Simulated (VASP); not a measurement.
Write the native input for VASP 6.6.1 that does the following.

* Task: single point
* Functional: r2SCAN
* Potentials or basis: VASP PAW PBE potentials, release 64 (Si, Ni)
* Cutoff: 660 eV
* k mesh: 4 × 4 × 4
* Occupations: gaussian, width 0.1 eV
* Spin: collinear spin, ferromagnetic start
* Starting moments: [0.0, 0.0, 0.0, 0.0, 1.0, 1.0, 1.0, 1.0] μB
* Dipole correction: no
* Further INCAR settings: ALGO = Normal; EDIFF = 1e-06; NBANDS = 42

The system is SiNi.

```
Si Ni
1.0
     4.50369    0.00000    0.00000
     0.00000    4.50369    0.00000
     0.00000    0.00000    4.50369
Si Ni
4 4
Direct
  0.65317 0.15317 0.34683
  0.15317 0.34683 0.65317
  0.34683 0.65317 0.15317
  0.84683 0.84683 0.84683
  0.35050 0.85050 0.64950
  0.85050 0.64950 0.35050
  0.64950 0.35050 0.85050
  0.14950 0.14950 0.14950
```

The input as run:

POSCAR

```
SiNi
1.0
    4.5036940000      0.0000000000      0.0000000000
    0.0000000000      4.5036940000      0.0000000000
    0.0000000000      0.0000000000      4.5036940000
Si Ni
4 4
Direct
    0.6531700000      0.1531700000      0.3468300000
    0.1531700000      0.3468300000      0.6531700000
    0.3468300000      0.6531700000      0.1531700000
    0.8468300000      0.8468300000      0.8468300000
    0.3504960000      0.8504960000      0.6495040000
    0.8504960000      0.6495040000      0.3504960000
    0.6495040000      0.3504960000      0.8504960000
    0.1495040000      0.1495040000      0.1495040000
```

INCAR.step1

```
PREC = Accurate
ENCUT = 660
ISMEAR = 0
SIGMA = 0.1
LREAL = F
LASPH = T
NELM = 200
ISPIN = 2
MAGMOM = 0 0 0 0 1 1 1 1
LMAXMIX = 4
NBANDS = 42
GGA = PE
ALGO = Normal
EDIFF = 1E-5
LWAVE = T
LCHARG = F
GGA_COMPAT = F
```

INCAR.step2

```
PREC = Accurate
ENCUT = 660
EDIFF = 1E-6
ISMEAR = 0
SIGMA = 0.1
LREAL = F
LASPH = T
NELM = 200
ALGO = Normal
ISIF = 2
LWAVE = F
LCHARG = F
ISPIN = 2
MAGMOM = 0 0 0 0 1 1 1 1
LORBIT = 11
LMAXMIX = 4
METAGGA = R2SCAN
LMIXTAU = T
NBANDS = 42
ISTART = 1
GGA_COMPAT = F
```

KPOINTS

```
regular mesh
0
Gamma
  4 4 4
```

Potentials or basis: VASP PAW PBE potentials, release 64 (Si, Ni).

Launch:

```bash
$ cat potpaw_PBE.64/Si/POTCAR potpaw_PBE.64/Ni/POTCAR > POTCAR
$ cp INCAR.step1 INCAR
$ mpirun -np 1 vasp_std > vasp.out
$ cp INCAR.step2 INCAR
$ mpirun -np 1 vasp_std > vasp.out
```

Results of the run:

```yaml
Pressure: -5.0 GPa
Largest_force: 0.043 eV/Å
Band_gap_on_the_k_mesh: zero (filled and empty bands overlap)
Net_moment: 0.00 μB per cell
Valence_electrons_inside_the_program's_atomic_spheres: Si 1.58; Ni 9.60
```

Caveat: the cell stands under tension; the moments typed at the start vanished in this run; the PAW data sets were made with another functional, which shifts forces and pressure a little.

Wall time 15 min on 1 thread of Oxide Virtual Turin-like Processor, with other jobs on the host, peak memory 0.32 GiB.
